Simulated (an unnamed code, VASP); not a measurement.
**Two plane-wave programs on P**

INCAR

```
SYSTEM = P
PREC = Accurate ; ENCUT = 520
EDIFF = 1E-6 ; ISMEAR = 0
SIGMA = 0.05 ; LREAL = .False.
LASPH = .True. ; NELM = 80
ALGO = Normal ; ISIF = 2
LWAVE = .False. ; LCHARG = .False.
LDIPOL = .True. ; IDIPOL = 3
DIPOL = 0.5 0.5 0.500 ; GGA = PE
IBRION = 2 ; NSW = 80
EDIFFG = -0.02 ; KPAR = 2
```

The input KPOINTS:

```
Automatic mesh
0
Gamma
  10 8 1
  0 0 0
```

Contents of POSCAR:

```
P
1.0
    3.3104324780      0.0000000000      0.0000000000
    0.0000000000      4.5577727481      0.0000000000
    0.0000000000      0.0000000000     28.4086952485
P
12
Direct
    0.5000000000      0.9137202409      0.2640036768
    0.0000000000      0.5862797591      0.2640036768
    0.5000000000      0.0862797591      0.3387434508
    0.0000000000      0.4137202409      0.3387434508
    0.0000000000      0.9137202409      0.4626301130
    0.5000000000      0.5862797591      0.4626301130
    0.0000000000      0.0862797591      0.5373698870
    0.5000000000      0.4137202409      0.5373698870
    0.5000000000      0.9137202409      0.6612565492
    0.0000000000      0.5862797591      0.6612565492
    0.5000000000      0.0862797591      0.7359963232
    0.0000000000      0.4137202409      0.7359963232
```

Input for the unnamed code:

```yaml
crystal:
  lattice:
    - [3.310432478, 0.0, 0.0]
    - [0.0, 4.5577727481, 0.0]
    - [0.0, 0.0, 28.4086952485]
  atoms:
    - { symbol: P, position: [0.5, 0.9137202409, 0.2640036768] }
    - { symbol: P, position: [0.0, 0.5862797591, 0.2640036768] }
    - { symbol: P, position: [0.5, 0.0862797591, 0.3387434508] }
    - { symbol: P, position: [0.0, 0.4137202409, 0.3387434508] }
    - { symbol: P, position: [0.0, 0.9137202409, 0.462630113] }
    - { symbol: P, position: [0.5, 0.5862797591, 0.462630113] }
    - { symbol: P, position: [0.0, 0.0862797591, 0.537369887] }
    - { symbol: P, position: [0.5, 0.4137202409, 0.537369887] }
    - { symbol: P, position: [0.5, 0.9137202409, 0.6612565492] }
    - { symbol: P, position: [0.0, 0.5862797591, 0.6612565492] }
    - { symbol: P, position: [0.5, 0.0862797591, 0.7359963232] }
    - { symbol: P, position: [0.0, 0.4137202409, 0.7359963232] }
basis:
  ecutwfc: 420
kpoints:
  mp_grid: { grid: [10, 8, 1] }
hamiltonian:
  xc: pbe
scf:
  occupations: { method: gaussian, width: 0.05 }
output:
  forces: true
  eigenvalues: true
  write_density: true
  write_potential: true
  elf: true
  volumetric_format: npy
relax:
  adjacent_minimum: "off"
  f_tol: 0.02
  max_steps: 60
efield:
  axis: 3
  dipole_correction: true
  ramp_width: 0.04
```

Alike in both runs: task relaxation of the atoms; functional PBE; k mesh 10 × 8 × 1; occupations gaussian, width 0.05 eV; no spin polarisation.

```csv
,VASP,unnamed code
version,VASP 6.6.1,unnamed code
potentials or method,"VASP PAW PBE potentials, release 64 (P)","scalar-relativistic, plane waves, PAW"
plane-wave cutoff (eV),520,420
valence electrons in the cell,60,60
```

The unnamed code gave:

* gap on the k mesh at the Fermi level, each at its own relaxed structure (eV): 0.38

Question: What did VASP give for the same quantities?

Answer: gap on the k mesh at the Fermi level, each at its own relaxed structure (eV): 0.42.

Time and hardware:

|  | unnamed code | VASP |
| --- | --- | --- |
| wall time | 215 s | not given |
| run on | 1 thread | 2 cores (one MPI rank each) |
| processor | Intel Xeon at 2.5 GHz (Skylake/Cascade Lake) | Intel Xeon 6975P-C (Granite Rapids) |
| launch command | `dft run input.yaml --threads 1 --pin off --max-ram 2560MiB --backend cpu --events-out ev --progress --plain --runs-dir out` | `mpirun -np 2 vasp_std > vasp.out` |

Each time is that of a single run on a shared host, so it is rough. The unnamed code's time covers its whole relaxation, of 2 steps. The unnamed code was a development build.
